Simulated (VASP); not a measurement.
# NdHg2Ge2 (P1) in VASP: single point with PBE

Aim: the single point of NdHg2Ge2 with PBE.

Everything below comes from runs of VASP 6.6.1. Logs are shortened: lines on timing, memory, paths and dates and some standing lists are left out, and cuts for length are marked.

### 1 The cell of the first run

The typed cell holds 5 atoms: a = 4.602 Å, b = 4.541 Å, c = 6.555 Å, α = 69.16°, β = 70.68°, γ = 89.21°.

### 2 Single point, PBE

The input, POSCAR:

```
NdHg2Ge2
1.0
    0.0317060000      4.6013820000      0.0649590000
    4.5412760000      0.0317060000     -0.0117820000
    2.3015160000      2.2337070000     -5.7164280000
Nd Ge Hg
1 2 2
Direct
    0.0086080000      0.9253990000      0.0117180000
    0.3598670000      0.4091010000      0.2117130000
    0.5931550000      0.5856510000      0.8169140000
    0.7626780000      0.2039980000      0.5411890000
    0.2266200000      0.7534230000      0.5251410000
```

The input, INCAR.step1:

```
SYSTEM = NdHg2Ge2
  ALGO = Normal
  EDIFF = 1E-6
  ENCUT = 520
  GGA = PE
  GGA_COMPAT = .FALSE.
  ISIF = 2
  ISMEAR = -1
  LASPH = .TRUE.
  LCHARG = .TRUE.
  LMAXMIX = 6
  LORBIT = 11
  LREAL = .FALSE.
  LWAVE = .FALSE.
  NBANDS = 41
  NEDOS = 2001
  NELM = 200
  PREC = Accurate
  SIGMA = 0.1
```

The input, KPOINTS.step1:

```
k-points
0
G
  4 4 3
  0 0 0
```

The input, INCAR.step2:

```
SYSTEM = NdHg2Ge2
  ALGO = Normal
  EDIFF = 1E-6
  ENCUT = 520
  GGA = PE
  GGA_COMPAT = .FALSE.
  ICHARG = 11
  ISIF = 2
  ISMEAR = -5
  LASPH = .TRUE.
  LCHARG = .FALSE.
  LMAXMIX = 6
  LORBIT = 10
  LREAL = .FALSE.
  LWAVE = .FALSE.
  NBANDS = 41
  NEDOS = 1001
  NELM = 200
  PREC = Accurate
  SIGMA = 0.1
```

The input, KPOINTS.step2:

```
k-points
0
G
  6 6 5
  0 0 0
```

Potentials or basis: VASP PAW PBE potentials, release 64 (Nd, Ge_d, Hg).

Started as:

```bash
$ cat potpaw_PBE.64/Nd/POTCAR potpaw_PBE.64/Ge_d/POTCAR potpaw_PBE.64/Hg/POTCAR > POTCAR
$ cp INCAR.step1 INCAR
$ cp KPOINTS.step1 KPOINTS
$ mpirun -np 1 vasp_std > vasp.out
$ cp INCAR.step2 INCAR
$ cp KPOINTS.step2 KPOINTS
$ mpirun -np 1 vasp_std > vasp.out
```

OUTCAR:

```text
SYSTEM = NdHg2Ge2
   EDIFF = 1E-6
   ENCUT = 520
   GGA = PE
   ICHARG = 11
   ISIF = 2
   ISMEAR = -5
   LASPH = .TRUE.
   LORBIT = 10
   LREAL = .FALSE.
   NELM = 200
   PREC = Accurate

 ion  position               nearest neighbor table
   1  0.009  0.925  0.012-   2 2.99   3 3.20   5 3.38   4 3.45   5 3.64   4 3.66   4 3.67
   2  0.360  0.409  0.212-   3 2.28   4 2.79   5 2.89   5 2.91   1 2.99   4 3.18
   3  0.593  0.586  0.817-   2 2.28   4 2.70   5 2.84   4 2.85   5 2.85   1 3.20
   4  0.763  0.204  0.541-   3 2.70   2 2.79   3 2.85   5 2.94   2 3.18   5 3.26   5 3.28   1 3.45
                             5 3.48   1 3.66   1 3.67
   5  0.227  0.753  0.525-   3 2.84   3 2.85   2 2.89   2 2.91   4 2.94   4 3.26   4 3.28   1 3.38
                             4 3.48   1 3.64

  LATTYP: Found a triclinic cell.
 ALAT       =     4.5414019635
 B/A-ratio  =     1.4334847502
 C/A-ratio  =     1.4339552122
 COS(alpha) =     0.0081065818
 COS(beta)  =     0.3392917653
 COS(gamma) =     0.7073796873

  Lattice vectors:

 A1 = (   4.5412760000,   0.0317060000,  -0.0117820000)
 A2 = (   4.5729820000,   4.6330880000,   0.0531770000)
 A3 = (   2.2397600000,  -2.2020010000,   5.7046460000)

Analysis of symmetry for initial positions (statically):
=====================================================================
 Subroutine PRICEL returns:
 Original cell was already a primitive cell.

 Routine SETGRP: Setting up the symmetry group for a
 triclinic supercell.

 Subroutine GETGRP returns: Found  1 space group operations
 (whereof  1 operations were pure point group operations)
 out of a pool of  2 trial point group operations.

The static configuration has the point symmetry C_1 .

Analysis of symmetry for dynamics (positions and initial velocities):
=====================================================================
 Subroutine PRICEL returns:
 Original cell was already a primitive cell.

 Routine SETGRP: Setting up the symmetry group for a
 triclinic supercell.

 Subroutine GETGRP returns: Found  1 space group operations
 (whereof  1 operations were pure point group operations)
 out of a pool of  2 trial point group operations.

The dynamic configuration has the point symmetry C_1 .

 Subroutine INISYM returns: Found  1 space group operations
 (whereof  1 operations are pure point group operations),
 and found     1 'primitive' translations

----------------------------------------------------------------------------------------

                                     Primitive cell

  volume of cell :     119.9758

  direct lattice vectors                    reciprocal lattice vectors
     0.031706000  4.601382000  0.064959000    -0.001291323  0.216149889  0.083941147
     4.541276000  0.031706000 -0.011782000     0.220449151 -0.002756799  0.087678768
     2.301516000  2.233707000 -5.716428000    -0.000469037  0.002461915 -0.174161259

  length of vectors
     4.601949723  4.541401964  6.554690835     0.231880483  0.237261448  0.174179290

  position of ions in fractional coordinates (direct lattice)
     0.008608000  0.925399000  0.011718000
     0.359867000  0.409101000  0.211713000
     0.593155000  0.585651000  0.816914000
     0.762678000  0.203998000  0.541189000
     0.226620000  0.753423000  0.525141000

  ion indices of the primitive-cell ions
   primitive index   ion index
                 1           1
                 2           2
                 3           3
                 4           4
                 5           5

----------------------------------------------------------------------------------------

 KPOINTS: k-points

Automatic generation of k-mesh.
 Grid dimensions read from file:
 generate k-points for:    6    6    5

 Generating k-lattice:

  Cartesian coordinates                     Fractional coordinates (reciprocal lattice)
    -0.000215220  0.036024982  0.013990191     0.166666667  0.000000000 -0.000000000
     0.036741525 -0.000459467  0.014613128    -0.000000000  0.166666667 -0.000000000
    -0.000093807  0.000492383 -0.034832252     0.000000000  0.000000000  0.200000000

  Length of vectors
     0.038646747  0.039543575  0.034835858

  Shift w.r.t. Gamma in fractional coordinates (k-lattice)
     0.000000000  0.000000000  0.000000000

 TETIRR: Found    540 inequivalent tetrahedra from     1080

 Subroutine IBZKPT returns following result:
 ===========================================

 Found     92 irreducible k-points:

 Following reciprocal coordinates:
            Coordinates               Weight
  0.000000  0.000000  0.000000      1.000000
  0.166667  0.000000 -0.000000      2.000000
  0.333333  0.000000 -0.000000      2.000000
  0.500000  0.000000 -0.000000      1.000000
 -0.000000  0.166667  0.000000      2.000000
  0.166667  0.166667 -0.000000      2.000000
[... 16 lines left out ...]
  0.333333  0.000000  0.200000      2.000000
  0.500000  0.000000  0.200000      2.000000
 [... further k-points ...]
   k-points           NKPTS =     92   k-points in BZ     NKDIM =     92   number of bands    NBANDS=     41
   number of dos      NEDOS =   1001   number of ions     NIONS =      5
   total plane-waves  NPLWV =  64800
   dimension x,y,z NGX =    36 NGY =   36 NGZ =   50
   dimension x,y,z NGXF=    72 NGYF=   72 NGZF=  100
   ions per type =               1   2   2
   NGX,Y,Z   is equivalent  to a cutoff of  13.01, 13.18, 12.68 a.u.
   NGXF,Y,Z  is equivalent  to a cutoff of  26.01, 26.36, 25.36 a.u.
 SYSTEM =  NdHg2Ge2
   PREC   = accura    normal or accurate (medium, high low for compatibility)
   ISTART =      0    job   : 0-new  1-cont  2-samecut
   ICHARG =     11    charge: 1-file 2-atom 10-const
   ISPIN  =      1    spin polarized calculation?
   LNONCOLLINEAR =      F non collinear calculations
   LSORBIT =      F    spin-orbit coupling
   LASPH  =      T    aspherical Exc in radial PAW
   ENCUT  =  520.0 eV  38.22 Ry    6.18 a.u.   8.56  8.44 12.19*2*pi/ulx,y,z
   NELM   =    200;   NELMIN=  2; NELMDL=  0     # of ELM steps
   EDIFF  = 0.1E-05   stopping-criterion for ELM
   LREAL  =      F    real-space projection
   EDIFFG = 0.1E-04   stopping-criterion for IOM
   NSW    =      0    number of steps for IOM
   IBRION =     -1    ionic relax: 0-MD 1-quasi-New 2-CG
   NFREE  =      0    steps in history (QN), initial steepest desc. (CG)
   ISIF   =      2    stress and relaxation
   ISYM   =      2    0-nonsym 1-usesym 2-fastsym
   POTIM  = 0.5000    time-step for ionic-motion
   TEBEG  =    0.0;   TEEND  =   0.0 temperature during run
   PSTRESS=    0.0 pullay stress
   NELECT =      66.0000    total number of electrons
   NUPDOWN=      -1.0000    fix difference up-down
   EMIN   =  10.00;   EMAX   =-10.00  energy-range for DOS
   EFERMI =   0.00;   METHOD = LEGACY
   ISMEAR =    -5;   SIGMA  =   0.10  broadening in eV -4-tet -1-fermi 0-gaus
   EFERMI_NEDOS =   21; number of points for ismear=-14 and -15
   IALGO  =     38    algorithm
   IMIX   =      4    mixing-type and parameters
     AMIX     =   0.40;   BMIX     =  1.00
     AMIX_MAG =   1.60;   BMIX_MAG =  1.00
  volume/ion in A,a.u.               =      24.00       161.93
  Fermi-wavevector in a.u.,A,eV,Ry     =   1.341400  2.534878 24.481689  1.799353
  Thomas-Fermi vector in A             =   2.469636
   LORBIT       =     10    0 simple, 1 ext, 2 COOP (PROOUT), +10 PAW based schemes
   GGA     = PE    functional components
   LHFCALC =     F    Hartree Fock is set to
   AEXX    =    0.0000 exact exchange contribution
   IVDW    =     0    specifies the selected vdW correction
   LEPSILON=     F    determine dielectric tensor
   LRPA    =     F    only Hartree local field effects (RPA)
 non-spin polarized calculation
 Fermi weights with tetrahedron method with Bloechl corrections
  energy-cutoff  :      520.00
  volume of cell :      119.98
 maximum number of plane-waves:      3252
 NGX is ok and might be reduce to    36

 number of electron      65.9999998 magnetization

 Free energy of the ion-electron system (eV)
  ---------------------------------------------------
  ext. energy  EPLUGINS =         0.00000000
  ---------------------------------------------------
  free energy    TOTEN  =       -14.44318289 eV

  energy without entropy =      -14.44318289  energy(sigma->0) =      -14.44318289

 E-fermi :   4.9644     XC(G=0): -10.6104

 val. band max:        4.9717848231   @ k =  -0.1667   0.3333   0.2000
 cond. band min:       4.9524651764   @ k =  -0.1667  -0.0000   0.2000
 fundamental gap:     -0.0193196467
 Fermi energy:         4.9643625015

 k-point     1 :       0.0000    0.0000    0.0000
  band No.  band energies     occupation
      1     -32.5017      2.00000
      2     -20.1026      2.00000
      3     -19.9612      2.00000
      4     -19.9495      2.00000
      5     -19.8721      2.00000
      6     -19.8715      2.00000
[... 33 lines left out ...]
     40       5.6177      0.00000
     41       6.1620      0.00000

 k-point     2 :       0.1667    0.0000   -0.0000
  band No.  band energies     occupation
      1     -32.5011      2.00000
      2     -20.1026      2.00000
      3     -19.9612      2.00000
      4     -19.9495      2.00000
      5     -19.8720      2.00000
      6     -19.8715      2.00000
[... 957 lines left out ...]
     40       6.2840      0.00000
     41       6.6252      0.00000

 k-point    24 :       0.5000    0.0000    0.2000
  band No.  band energies     occupation
      1     -32.4991      2.00000
      2     -20.1025      2.00000
      3     -19.9613      2.00000
      4     -19.9495      2.00000
      5     -19.8721      2.00000
      6     -19.8712      2.00000
[... 33 lines left out ...]
     40       6.0696      0.00000
     41       6.4134      0.00000

 [... further k-points ...]

------------------------ aborting loop because EDIFF is reached ----------------------------------------

  FORCE on cell =-STRESS in cart. coord.  units (eV):
  Direction    XX          YY          ZZ          XY          YZ          ZX
  --------------------------------------------------------------------------------------
  -------------------------------------------------------------------------------------
  Total      -18.7213606    -18.6147530    -12.0755719     -0.7925738      1.1702276      0.3419955
  in kB     -250.0081998   -248.5845447   -161.2592195    -10.5841638     15.6274167      4.5670653
  external PRESSURE =    -219.9506546 kB  Pullay stress =       0.0000000 kB

 VOLUME and BASIS-vectors are now :
 -----------------------------------------------------------------------------
  energy-cutoff  :      520.00
  volume of cell :      119.98
      direct lattice vectors                 reciprocal lattice vectors
     0.031706000  4.601382000  0.064959000    -0.001291323  0.216149889  0.083941147
     4.541276000  0.031706000 -0.011782000     0.220449151 -0.002756799  0.087678768
     2.301516000  2.233707000 -5.716428000    -0.000469037  0.002461915 -0.174161259

 POSITION                                       TOTAL-FORCE (eV/Angst)
 -----------------------------------------------------------------------------------
      4.22973      0.09512     -0.07733         0.462744     -0.328048     -0.165916
      2.35651      2.14176     -1.19169        -0.113892      0.441471     -1.723628
      4.55855      4.57265     -4.63820        -0.692903      0.046116      1.214301
      2.19615      4.72470     -3.04653         0.722741     -0.723663      0.341978
      4.63731      2.23966     -2.99609        -0.378691      0.564124      0.333265
 -----------------------------------------------------------------------------------
    total drift:                               -0.088724      0.024756      0.008877

  FREE ENERGIE OF THE ION-ELECTRON SYSTEM (eV)
  ---------------------------------------------------
  free  energy   TOTEN  =       -14.4431828926 eV

  energy  without entropy=      -14.4431828926  energy(sigma->0) =      -14.44318289

 total charge

# of ion       s       p       d       f       tot
--------------------------------------------------
    1        1.966   5.381   0.435   3.071  10.854
    2        1.193   1.165  10.025   0.000  12.383
    3        1.188   1.170  10.036   0.000  12.394
    4        0.844   0.413   9.299   0.000  10.556
    5        0.841   0.405   9.300   0.000  10.545
--------------------------------------------------
tot          6.032   8.533  39.095   3.071  56.731
```

It took 15 min on 1 thread of Intel Xeon 8481C, shared host; peak memory 0.57 GiB.

What came out:

| Quantity | Value |
| --- | --- |
| Valence electrons inside the program's atomic spheres | Nd 10.85; Ge 12.38, 12.39; Hg 10.56, 10.54 |

Caveat: the k points lie up to 0.37 Å⁻¹ apart; spin-orbit coupling is left out, which moves the levels of the heavy elements; semilocal functionals describe open f shells poorly, which spoils levels, moments and volumes.
